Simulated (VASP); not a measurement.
# Al19Ag in VASP: notebook

Runs on Al19Ag. Level: r2SCAN+rVV10. Tasks: single point.

Program: VASP 6.6.1. These are calculated values, not measurements. Logs are shortened: lines on timing, memory, paths and dates and some standing lists are left out, and cuts for length are marked.

## Step 1: The cell of the first run

The cell holds a slab with vacuum, 20 atoms: a = 5.637 Å, b = 5.637 Å, c = 21.206 Å, α = 90.00°, β = 90.00°, γ = 120.00°.

## Step 2: Single point, r2SCAN+rVV10

File POSCAR:

```
Al19Ag
1.0
    5.6372161073      0.0000000286      0.0000000000
   -2.8186080784      4.8819723413      0.0000000000
    0.0000000000      0.0000000000     21.2055429629
Al Ag
19 1
Direct
    0.0000000000      0.0000000000      0.2816586516
    0.0003558565      0.5001779283      0.2808924003
    0.4998220717      0.9996441435      0.2808924003
    0.4998220717      0.5001779283      0.2808924003
    0.3341719514      0.1670859757      0.3913826931
    0.3333333333      0.6666666667      0.3904624570
    0.8329140243      0.1670859757      0.3913826931
    0.8329140243      0.6658280486      0.3913826931
    0.6666666667      0.3333333333      0.4997814679
    0.6679037188      0.8339518594      0.4999122584
    0.1660481406      0.3320962812      0.4999122584
    0.1660481406      0.8339518594      0.4999122584
   -0.0026297645      0.4986851178      0.6089510231
    0.0000000000      0.0000000000      0.6084078650
    0.5013148822      0.4986851178      0.6089510231
    0.5013148822      0.0026297645      0.6089510231
    0.3313085420      0.1656542710      0.7187205734
    0.8343457290      0.6686914580      0.7187205734
    0.8343457290      0.1656542710      0.7187205734
    0.3333333333      0.6666666667      0.7200940098
```

File INCAR.step1:

```
SYSTEM = Al19Ag
  PREC = Accurate
  ENCUT = 440
  ISMEAR = 1
  SIGMA = 0.1
  LREAL = .FALSE.
  LASPH = .TRUE.
  NELM = 120
  LDIPOL = .TRUE.
  IDIPOL = 3
  DIPOL = 0.5 0.5 0.500
  NBANDS = 50
  GGA = PE
  ALGO = Normal
  EDIFF = 1E-5
  LWAVE = .TRUE.
  LCHARG = .FALSE.
  GGA_COMPAT = .FALSE.
  NELMDL = -8
```

File INCAR.step2:

```
SYSTEM = Al19Ag
  PREC = Accurate
  ENCUT = 440
  EDIFF = 1E-6
  ISMEAR = 1
  SIGMA = 0.1
  LREAL = .FALSE.
  LASPH = .TRUE.
  NELM = 120
  ALGO = Normal
  ISIF = 2
  LWAVE = .FALSE.
  LCHARG = .TRUE.
  LDIPOL = .TRUE.
  IDIPOL = 3
  DIPOL = 0.5 0.5 0.500
  METAGGA = R2SCAN
  LMIXTAU = .TRUE.
  LUSE_VDW = .TRUE.
  IVDW_NL = 2
  BPARAM = 11.95
  CPARAM = 0.0093
  LELF = .TRUE.
  LVHAR = .TRUE.
  LVACPOTAV = .TRUE.
  NBANDS = 50
  ISTART = 1
  GGA_COMPAT = .FALSE.
```

File KPOINTS:

```
regular mesh
0
G
  6 6 1
  0 0 0
```

Potentials or basis: VASP PAW PBE potentials, release 64 (Al, Ag).

Run with:

```sh
cat potpaw_PBE.64/Al/POTCAR potpaw_PBE.64/Ag/POTCAR > POTCAR
cp INCAR.step1 INCAR
mpirun -np 1 vasp_std > vasp.out
cp INCAR.step2 INCAR
mpirun -np 1 vasp_std > vasp.out
```

OUTCAR:

```text
SYSTEM = Al19Ag
   PREC = Accurate
   ENCUT = 440
   EDIFF = 1E-6
   ISMEAR = 1
   LREAL = .FALSE.
   LASPH = .TRUE.
   NELM = 120
   ISIF = 2
   METAGGA = R2SCAN
   IVDW_NL = 2
   BPARAM = 11.95
   ISTART = 1

 ion  position               nearest neighbor table
   1  0.000  0.000  0.282-   3 2.82   2 2.82   4 2.82   4 2.82   3 2.82   2 2.82   7 2.84   5 2.84
                             8 2.84
   2  0.000  0.500  0.281-   4 2.82   3 2.82   1 2.82   1 2.82   4 2.82   3 2.82   6 2.84   8 2.85
                             7 2.85
   3  0.500  1.000  0.281-   4 2.82   2 2.82   1 2.82   1 2.82   4 2.82   2 2.82   6 2.84   5 2.85
                             7 2.85
   4  0.500  0.500  0.281-   2 2.82   3 2.82   1 2.82   1 2.82   2 2.82   3 2.82   6 2.84   8 2.85
                             5 2.85
   5  0.334  0.167  0.391-   7 2.81   8 2.81   9 2.81  11 2.82  12 2.82   6 2.82   6 2.82   7 2.83
                             8 2.83   1 2.84   3 2.85   4 2.85
   6  0.333  0.667  0.390-   8 2.82   5 2.82   7 2.82   7 2.82   8 2.82   5 2.82   4 2.84   2 2.84
                             3 2.84  12 2.84  10 2.84  11 2.84
   7  0.833  0.167  0.391-   5 2.81   8 2.81   9 2.81  11 2.82  10 2.82   6 2.82   6 2.82   5 2.83
                             8 2.83   1 2.84   3 2.85   2 2.85
   8  0.833  0.666  0.391-   7 2.81   5 2.81   9 2.81  10 2.82  12 2.82   6 2.82   6 2.82   7 2.83
                             5 2.83   1 2.84   2 2.85   4 2.85
   9  0.667  0.333  0.500-   7 2.81   5 2.81   8 2.81  11 2.82  10 2.82  12 2.82  12 2.82  11 2.82
[... 9 lines left out ...]
  14  0.000  0.000  0.608-  12 2.81  10 2.81  11 2.81  16 2.82  13 2.82  15 2.82  15 2.82  16 2.82
                            13 2.82  19 2.84  17 2.84  18 2.84
  15  0.501  0.499  0.609-  13 2.80  16 2.80  14 2.82  14 2.82   9 2.82  11 2.83  10 2.83  18 2.84
                            17 2.84  13 2.84  16 2.84  20 2.87
  16  0.501  0.003  0.609-  15 2.80  13 2.80  14 2.82  14 2.82   9 2.82  12 2.83  10 2.83  17 2.84
                            19 2.84  15 2.84  13 2.84  20 2.87
  17  0.331  0.166  0.719-  19 2.80  18 2.80  20 2.82  20 2.82  19 2.84  18 2.84  16 2.84  15 2.84
                            14 2.84
  18  0.834  0.669  0.719-  19 2.80  17 2.80  20 2.82  20 2.82  19 2.84  17 2.84  13 2.84  15 2.84
                            14 2.84
  19  0.834  0.166  0.719-  17 2.80  18 2.80  20 2.82  20 2.82  17 2.84  18 2.84  16 2.84  13 2.84
                            14 2.84
  20  0.333  0.667  0.720-  18 2.82  17 2.82  19 2.82  19 2.82  18 2.82  17 2.82  15 2.87  13 2.87
                            16 2.87

  LATTYP: Found a hexagonal cell.
 ALAT       =     5.6372161073
 C/A-ratio  =     3.7617048130

  Lattice vectors:

 A1 = (   5.6372161073,   0.0000000286,   0.0000000000)
 A2 = (  -2.8186080784,   4.8819723413,   0.0000000000)
 A3 = (   0.0000000000,   0.0000000000,  21.2055429629)

Analysis of symmetry for initial positions (statically):
=====================================================================
 Subroutine PRICEL returns:
 Original cell was already a primitive cell.

 Routine SETGRP: Setting up the symmetry group for a
 hexagonal supercell.

 Subroutine GETGRP returns: Found  6 space group operations
 (whereof  6 operations were pure point group operations)
 out of a pool of 24 trial point group operations.

The static configuration has the point symmetry C_3v.

Analysis of symmetry for dynamics (positions and initial velocities):
=====================================================================
 Subroutine PRICEL returns:
 Original cell was already a primitive cell.

 Routine SETGRP: Setting up the symmetry group for a
 hexagonal supercell.

 Subroutine GETGRP returns: Found  6 space group operations
 (whereof  6 operations were pure point group operations)
 out of a pool of 24 trial point group operations.

The dynamic configuration has the point symmetry C_3v.

 Subroutine INISYM returns: Found  6 space group operations
 (whereof  6 operations are pure point group operations),
 and found     1 'primitive' translations

----------------------------------------------------------------------------------------

                                     Primitive cell

  volume of cell :     583.5921

  direct lattice vectors                    reciprocal lattice vectors
     5.637216107  0.000000029  0.000000000     0.177392525  0.102417623  0.000000000
    -2.818608078  4.881972341  0.000000000    -0.000000001  0.204835244  0.000000000
     0.000000000  0.000000000 21.205542963     0.000000000  0.000000000  0.047157482

  length of vectors
     5.637216107  5.637216107 21.205542963     0.204835244  0.204835244  0.047157482

  position of ions in fractional coordinates (direct lattice)
     0.000000000  0.000000000  0.281658652
     0.000355857  0.500177928  0.280892400
     0.499822072  0.999644143  0.280892400
     0.499822072  0.500177928  0.280892400
     0.334171951  0.167085976  0.391382693
     0.333333333  0.666666667  0.390462457
[... 12 lines left out ...]
     0.834345729  0.165654271  0.718720573
     0.333333333  0.666666667  0.720094010

  ion indices of the primitive-cell ions
   primitive index   ion index
                 1           1
                 2           2
                 3           3
                 4           4
                 5           5
                 6           6
[... 12 lines left out ...]
                19          19
                20          20

----------------------------------------------------------------------------------------

 KPOINTS: regular mesh

Automatic generation of k-mesh.
 Grid dimensions read from file:
 generate k-points for:    6    6    1

 Generating k-lattice:

  Cartesian coordinates                     Fractional coordinates (reciprocal lattice)
     0.029565421  0.017069604  0.000000000     0.166666667  0.000000000  0.000000000
    -0.000000000  0.034139207  0.000000000    -0.000000000  0.166666667  0.000000000
     0.000000000  0.000000000  0.047157482     0.000000000  0.000000000  1.000000000

  Length of vectors
     0.034139207  0.034139207  0.047157482

  Shift w.r.t. Gamma in fractional coordinates (k-lattice)
     0.000000000  0.000000000  0.000000000

 Subroutine IBZKPT returns following result:
 ===========================================

 Found      7 irreducible k-points:

 Following reciprocal coordinates:
            Coordinates               Weight
  0.000000  0.000000  0.000000      1.000000
  0.166667  0.000000  0.000000      6.000000
  0.333333  0.000000  0.000000      6.000000
  0.500000  0.000000  0.000000      3.000000
  0.166667  0.166667  0.000000      6.000000
  0.333333  0.166667  0.000000     12.000000
  0.333333  0.333333  0.000000      2.000000
   k-points           NKPTS =      7   k-points in BZ     NKDIM =      7   number of bands    NBANDS=     50
   number of dos      NEDOS =    301   number of ions     NIONS =     20
   total plane-waves  NPLWV = 240000
   dimension x,y,z NGX =    40 NGY =   40 NGZ =  150
   dimension x,y,z NGXF=    80 NGYF=   80 NGZF=  300
   ions per type =              19   1
   NGX,Y,Z   is equivalent  to a cutoff of  11.80, 11.80, 11.76 a.u.
   NGXF,Y,Z  is equivalent  to a cutoff of  23.59, 23.59, 23.52 a.u.
 SYSTEM =  Al19Ag
   PREC   = accura    normal or accurate (medium, high low for compatibility)
   ISTART =      1    job   : 0-new  1-cont  2-samecut
   ICHARG =      0    charge: 1-file 2-atom 10-const
   ISPIN  =      1    spin polarized calculation?
   LNONCOLLINEAR =      F non collinear calculations
   LSORBIT =      F    spin-orbit coupling
   LASPH  =      T    aspherical Exc in radial PAW
   ENCUT  =  440.0 eV  32.34 Ry    5.69 a.u.   9.64  9.64 36.27*2*pi/ulx,y,z
   NELM   =    120;   NELMIN=  2; NELMDL=  0     # of ELM steps
   EDIFF  = 0.1E-05   stopping-criterion for ELM
   LREAL  =      F    real-space projection
   EDIFFG = 0.1E-04   stopping-criterion for IOM
   NSW    =      0    number of steps for IOM
   IBRION =     -1    ionic relax: 0-MD 1-quasi-New 2-CG
   NFREE  =      0    steps in history (QN), initial steepest desc. (CG)
   ISIF   =      2    stress and relaxation
   ISYM   =      2    0-nonsym 1-usesym 2-fastsym
   POTIM  = 0.5000    time-step for ionic-motion
   TEBEG  =    0.0;   TEEND  =   0.0 temperature during run
   PSTRESS=    0.0 pullay stress
   NELECT =      68.0000    total number of electrons
   NUPDOWN=      -1.0000    fix difference up-down
   EMIN   =  10.00;   EMAX   =-10.00  energy-range for DOS
   EFERMI =   0.00;   METHOD = LEGACY
   ISMEAR =     1;   SIGMA  =   0.10  broadening in eV -4-tet -1-fermi 0-gaus
   EFERMI_NEDOS =   21; number of points for ismear=-14 and -15
   IALGO  =     38    algorithm
   IMIX   =      4    mixing-type and parameters
     AMIX     =   0.40;   BMIX     =  1.00
     AMIX_MAG =   1.60;   BMIX_MAG =  1.00
  volume/ion in A,a.u.               =      29.18       196.91
  Fermi-wavevector in a.u.,A,eV,Ry     =   0.799603  1.511031  8.699099  0.639366
  Thomas-Fermi vector in A             =   1.906739
   LORBIT       =      0    0 simple, 1 ext, 2 COOP (PROOUT), +10 PAW based schemes
   METAGGA = R2SCAN    functional components
   LHFCALC =     F    Hartree Fock is set to
   AEXX    =    0.0000 exact exchange contribution
   IVDW_NL    =     2    kernel type
   BPARAM     =11.9500
   IVDW    =     0    specifies the selected vdW correction
   LEPSILON=     F    determine dielectric tensor
   LRPA    =     F    only Hartree local field effects (RPA)
 non-spin polarized calculation
 Methfessel and Paxton  Order N= 1 SIGMA  =   0.10
  energy-cutoff  :      440.00
  volume of cell :      583.59
 maximum number of plane-waves:     12325
 NGX is ok and might be reduce to    40

 dipolmoment           0.000000      0.000000     -0.104438 electrons x Angstroem

 number of electron      67.9999995 magnetization

 dipolmoment           0.000000      0.000000      0.000797 electrons x Angstroem

 Free energy of the ion-electron system (eV)
  ---------------------------------------------------
  ext. energy  EPLUGINS =         0.00000000
  ---------------------------------------------------
  free energy    TOTEN  =      -144.13359842 eV

  energy without entropy =     -144.13395072  energy(sigma->0) =     -144.13371585

 E-fermi :   2.7490     XC(G=0):  -6.9724

 val. band max:        2.7465041568   @ k =   0.3333   0.1667   0.0000
 cond. band min:       2.8222169167   @ k =   0.5000   0.0000   0.0000
 fundamental gap:      0.0757127599
 Fermi energy:         2.7490216378

 k-point     1 :       0.0000    0.0000    0.0000
  band No.  band energies     occupation
      1      -9.0043      2.00000
      2      -8.1760      2.00000
      3      -6.9453      2.00000
      4      -5.4022      2.00000
      5      -3.5787      2.00000
      6      -3.5478      2.00000
[... 332 lines left out ...]
     45       5.8072      0.00000
     46       5.8698      0.00000
 [bands above 46 left out]

------------------------ aborting loop because EDIFF is reached ----------------------------------------

  FORCE on cell =-STRESS in cart. coord.  units (eV):
  Direction    XX          YY          ZZ          XY          YZ          ZX
  --------------------------------------------------------------------------------------
  -------------------------------------------------------------------------------------
  Total       -6.4323311     -6.4323311      0.1288052     -0.0000000      0.0000000      0.0000000
  in kB      -17.6591410    -17.6591410      0.3536180     -0.0000000      0.0000000      0.0000000
  external PRESSURE =     -11.6548880 kB  Pullay stress =       0.0000000 kB

 VOLUME and BASIS-vectors are now :
 -----------------------------------------------------------------------------
  energy-cutoff  :      440.00
  volume of cell :      583.59
      direct lattice vectors                 reciprocal lattice vectors
     5.637216107  0.000000029  0.000000000     0.177392525  0.102417623  0.000000000
    -2.818608078  4.881972341  0.000000000    -0.000000001  0.204835244  0.000000000
     0.000000000  0.000000000 21.205542963     0.000000000  0.000000000  0.047157482

 POSITION                                       TOTAL-FORCE (eV/Angst)
 -----------------------------------------------------------------------------------
      0.00000      0.00000      5.97272        -0.000000     -0.000000      0.014206
     -1.40780      2.44185      5.95648        -0.004910     -0.002835      0.004048
     -0.00000      4.88024      5.95648        -0.000000      0.005670      0.004048
      1.40780      2.44185      5.95648         0.004910     -0.002835      0.004048
      1.41285      0.81571      8.29948         0.008368      0.004831     -0.025688
     -0.00000      3.25465      8.27997        -0.000000     -0.000000     -0.010468
[... 12 lines left out ...]
      4.23647      0.80872     15.24086        -0.007417      0.004282     -0.001101
     -0.00000      3.25465     15.26998        -0.000000     -0.000000      0.018079
 -----------------------------------------------------------------------------------
    total drift:                                0.000007     -0.000005     -0.000200

  FREE ENERGIE OF THE ION-ELECTRON SYSTEM (eV)
  ---------------------------------------------------
  free  energy   TOTEN  =      -144.1335984188 eV

  energy  without entropy=     -144.1339507204  energy(sigma->0) =     -144.13371585

 vacuum level on the upper side and lower side of the slab         6.972         6.967
```

Run time: 50 min. Hardware: 1 thread of AMD EPYC 9755, shared host; peak memory 1.4 GiB.

Results:

```yaml
Free_energy: -144.1336 eV
Largest_force: 0.042 eV/Å
Band_gap_on_the_k_mesh: zero (bands 34 and 35 overlap by 1.73 eV)
```

Forces on the atoms (eV/Å):
```
Al   0.000  0.000  0.014
Al  -0.005 -0.003  0.004
Al   0.000  0.006  0.004
Al   0.005 -0.003  0.004
Al   0.008  0.005 -0.026
Al   0.000  0.000 -0.010
Al  -0.008  0.005 -0.026
Al   0.000 -0.010 -0.026
Al   0.000  0.000  0.005
Al  -0.021 -0.012 -0.008
Al   0.000  0.024 -0.008
Al   0.021 -0.012 -0.008
Al   0.013  0.008  0.008
Al   0.000  0.000  0.042
Al  -0.013  0.008  0.008
Al   0.000 -0.015  0.008
Al   0.007  0.004 -0.001
Al   0.000 -0.009 -0.001
Al  -0.007  0.004 -0.001
Ag   0.000  0.000  0.018
```

Levels at points of the mesh, in eV from the Fermi level:
```tsv
k point	band 31	band 32	band 33	band 34	band 35	band 36	band 37	band 38	band 39	band 40
(0.00, 0.00, 0.00)	-1.67	-1.67	-1.21	-1.04	-1.04	-0.72	0.35	0.62	0.62	0.68
(0.50, 0.00, 0.00)	-0.51	0.07	0.10	0.27	0.34	0.67	0.72	1.04	1.09	1.42
```

Caveat: the PAW data sets were made with another functional, which shifts forces and pressure a little.

(Continued in part 2 of 2.)

The gap in the log of VASP goes by the Fermi energy; the results here count the filled bands.